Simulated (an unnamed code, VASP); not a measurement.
# One calculation of Ti3Al2, two programs

```
Ti Al
1.0
     6.48688    0.00000    0.00000
     0.00000    6.48688    0.00000
     0.00000    0.00000    3.90552
Ti Al
6 4
Direct
  0.00000 0.00000 0.00000
  0.50000 0.50000 0.50000
  0.89868 0.30020 0.50000
  0.10132 0.69980 0.50000
  0.69980 0.89868 0.50000
  0.30020 0.10132 0.50000
  0.79987 0.60151 0.00000
  0.20013 0.39849 0.00000
  0.60151 0.20013 0.00000
  0.39849 0.79987 0.00000
```

Alike in both runs: task relaxation of cell and atoms; functional PBE; k mesh 6 × 6 × 8; occupations gaussian, width 0.1 eV; no spin polarisation.

|  | VASP | unnamed code |
| --- | --- | --- |
| version | VASP 6.6.1 | unnamed code |
| potentials or method | VASP PAW PBE potentials, release 64 (Ti_sv, Al) | scalar-relativistic, plane waves, PAW |
| plane-wave cutoff (eV) | 600 | 420 |
| valence electrons in the cell | 84 | 84 |

```tsv
	VASP	unnamed code	unnamed code less VASP
gap on the k mesh at the Fermi level, each at its own relaxed structure (eV)	none	none	-
relaxed volume (Å³/atom)	16.42	16.43	+0.014
relaxed length of the cell vector where the two differ most in proportion (Å)	3.913	3.914	+0.0013
```

A gap of «none» marks a metal or a gap that the smearing closes.

How long it took:

- unnamed code: 292 s of wall time on 1 thread of an Intel Xeon at 2.5 GHz (Skylake/Cascade Lake), started by `dft run input.yaml --threads 1 --pin off --max-ram 2560MiB --backend cpu --events-out ev --progress --plain --runs-dir out`.

Each run was timed once on a host shared with other jobs, which can slow it. The unnamed code's time covers its whole relaxation, of 4 steps. The unnamed code was a development build.
